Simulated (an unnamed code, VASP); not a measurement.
## Mg2NCl: VASP beside the unnamed code

INCAR

```
SYSTEM = Mg2NCl
ALGO = Normal ; EDIFF = 1E-6
EDIFFG = -0.04 ; ENCUT = 600
GGA = PS ; IBRION = 2
ISIF = 3 ; ISMEAR = 0
LASPH = .TRUE. ; LCHARG = .FALSE.
LREAL = .FALSE. ; LWAVE = .FALSE.
NELM = 80 ; NSW = 90
PREC = Accurate ; SIGMA = 0.1
```

Contents of KPOINTS:

```
k-points
0
G
  6 6 4
  0 0 0
```

File POSCAR:

```
Mg2NCl
1.0
    3.2379503986      0.0000000000      0.0000000000
   -1.6189751993      2.8041473014      0.0000000000
    0.0000000000      0.0000000000      5.8796119645
Mg N Cl
2 1 1
Direct
    0.3333333333      0.6666666667      0.2350000000
    0.6666666667      0.3333333333      0.7650000000
    0.0000000000      0.0000000000      0.5000000000
    0.0000000000      0.0000000000      0.0000000000
```

Input for the unnamed code:

```yaml
crystal:
  lattice:
    - [3.2379503986, 0.0, 0.0]
    - [-1.6189751993, 2.8041473014, 0.0]
    - [0.0, 0.0, 5.8796119645]
  atoms:
    - { symbol: Mg, position: [0.3333333333, 0.6666666667, 0.235] }
    - { symbol: Mg, position: [0.6666666667, 0.3333333333, 0.765] }
    - { symbol: "N", position: [0.0, 0.0, 0.5] }
    - { symbol: Cl, position: [0.0, 0.0, 0.0] }
basis:
  ecutwfc: 420
kpoints:
  mp_grid: { grid: [6, 6, 4] }
hamiltonian:
  xc: pbesol
scf:
  occupations: { method: gaussian, width: 0.1 }
  lower_state_search: "off"
output:
  forces: true
  stress: true
  eigenvalues: true
relax:
  adjacent_minimum: "off"
  f_tol: 0.04
  max_steps: 70
  cell: { stress_tol: 0.4 }
```

Alike in both runs: task relaxation of cell and atoms; functional PBEsol; k mesh 6 × 6 × 4; occupations gaussian, width 0.1 eV; no spin polarisation.

|  | VASP | unnamed code |
| --- | --- | --- |
| version | VASP 6.6.1 | unnamed code |
| potentials or method | VASP PAW PBE potentials, release 64 (Mg, N, Cl) | scalar-relativistic, plane waves, PAW |
| plane-wave cutoff (eV) | 600 | 420 |
| valence electrons in the cell | 16 | 32 |

The unnamed code gave:

| Property | Result |
| --- | --- |
| gap on the k mesh at the Fermi level, each at its own relaxed structure (eV) | 1.65 |
| relaxed volume (Å³/atom) | 14.47 |
| relaxed length of the cell vector where the two differ most in proportion (Å) | 3.261 |

Question: Estimate VASP's values.

Answer: gap on the k mesh at the Fermi level, each at its own relaxed structure (eV): 1.64; relaxed volume (Å³/atom): 14.45; relaxed length of the cell vector where the two differ most in proportion (Å): 3.259.

VASP's potentials were made for PBE, not for PBEsol. VASP's potentials hold 16 valence electrons a cell and the unnamed code's 32, so a difference there can come from the potentials and not from the codes.

How long it took:

- unnamed code: 18 s of wall time on 1 thread of an Arm Neoverse V1, started by `dft run input.yaml --threads 1 --pin off --max-ram 2560MiB --backend cpu --events-out ev --progress --plain --runs-dir out`.

Each run was timed once on a host shared with other jobs, which can slow it. The unnamed code's time covers its whole relaxation, of 10 steps. The unnamed code was a development build.
